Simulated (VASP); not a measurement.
Input of a VASP 6.6.1 run:

The input POSCAR:

```
ZnO
1.0
    3.2672318303      0.0000000000      0.0000000000
   -1.6336159151      2.8295057651      0.0000000000
    0.0000000000      0.0000000000      5.2630029643
Zn O
2 2
Direct
    0.3333333333      0.6666666667      0.4996921305
    0.6666666667      0.3333333333     -0.0003078695
    0.6666666667      0.3333333333      0.3793178695
    0.3333333333      0.6666666667      0.8793178695
```

INCAR.step1

```
ALGO = Normal ; EDIFF = 1E-4
ENCUT = 600 ; GGA = PE
ISMEAR = 0 ; LASPH = T
LCHARG = F ; LREAL = F
LWAVE = T ; NELM = 80
PREC = Accurate ; SIGMA = 0.02
```

INCAR.step2

```
ALGO = Normal ; EDIFF = 1E-6
EDIFFG = -0.01 ; ENCUT = 600
IBRION = 2 ; ISIF = 4
ISMEAR = 0 ; ISTART = 1
LASPH = T ; LCHARG = F
LMIXTAU = T ; LREAL = F
LWAVE = F ; METAGGA = R2SCAN
NELM = 80 ; NSW = 50
PREC = Accurate ; SIGMA = 0.02
```

File KPOINTS:

```
k-points
0
Gamma
  12 12 6
```

Potentials or basis: VASP PAW PBE potentials, release 64 (Zn, O).

Run with:

```sh
$ cat potpaw_PBE.64/Zn/POTCAR potpaw_PBE.64/O/POTCAR > POTCAR
$ cp INCAR.step1 INCAR
$ mpirun -np 1 vasp_std > vasp.out
$ cp INCAR.step2 INCAR
$ mpirun -np 1 vasp_std > vasp.out
```

Q: Predict the band gap on the k mesh.

A: 1.19 eV.

Final structure:
```
CELL_PARAMETERS angstrom
3.26742 0.00000 0.00000
-1.63371 2.82967 0.00000
0.00000 0.00000 5.26240
ATOMIC_POSITIONS crystal
Zn 0.33333 0.66667 0.49982
Zn 0.66667 0.33333 0.99982
O 0.66667 0.33333 0.37919
O 0.33333 0.66667 0.87919
```

Run time: the r2SCAN cell relaxation behind this (4 atoms in its input) took 9.6 min (wall time) on one MPI rank of Intel Xeon 6975P-C (Granite Rapids). The host was shared with other jobs.
